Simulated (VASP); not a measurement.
Runs of VASP 6.6.1 on KTaO3. The structure is that of space group Pm-3m (No. 221), or close to it. The cells are those of the table. 

| task | level | cell | k mesh | grid for exact exchange (PRECFOCK) | share of exact exchange | screening parameter | gap on the mesh (eV) |
| --- | --- | --- | --- | --- | --- | --- | --- |
| dielectric tensor | r2SCAN | a = 3.990 Å, 5 atoms | 6 × 6 × 6 | - | - | - | 2.59 |
| dielectric tensor | r2SCAN | a = 3.950 Å, 5 atoms | 6 × 6 × 6 | - | - | - | 2.67 |
| single point | HSE06 | a = 3.910 Å, 5 atoms | 4 × 4 × 4 | Fast | 0.25 | 0.2079 1/Å | (a) |
| dielectric tensor | r2SCAN | a = 4.030 Å, 5 atoms | 6 × 6 × 6 | - | - | - | 2.52 |
| dielectric tensor | r2SCAN | a = 4.150 Å, 5 atoms | 6 × 6 × 6 | - | - | - | (b) |

Alike in all rows: potentials or basis VASP PAW PBE potentials, release 64 (K_sv, Ta_pv, O); no spin polarisation; cutoff (eV) 520; smearing gaussian 0.01 eV.

Q: Fill in the values left out.

A: (a) 3.64; (b) 2.28.

Caveats: spin-orbit coupling is left out, which moves the levels of the heavy elements.

A k mesh can miss the band edges, and the runs leave out spin-orbit coupling on Ta.

Time and hardware: 5 timed runs behind this (inputs of 5 atoms) took 5.8 to 48 min of wall time each (median 41 min), on one MPI rank of AMD EPYC 9R45 (Zen 5) or Intel Xeon 6975P-C (Granite Rapids). Of these: HSE06 single point, 5.8 min. Launch command: `mpirun -np 1 vasp_std > vasp.out`. The hosts were shared, so the times are rough.
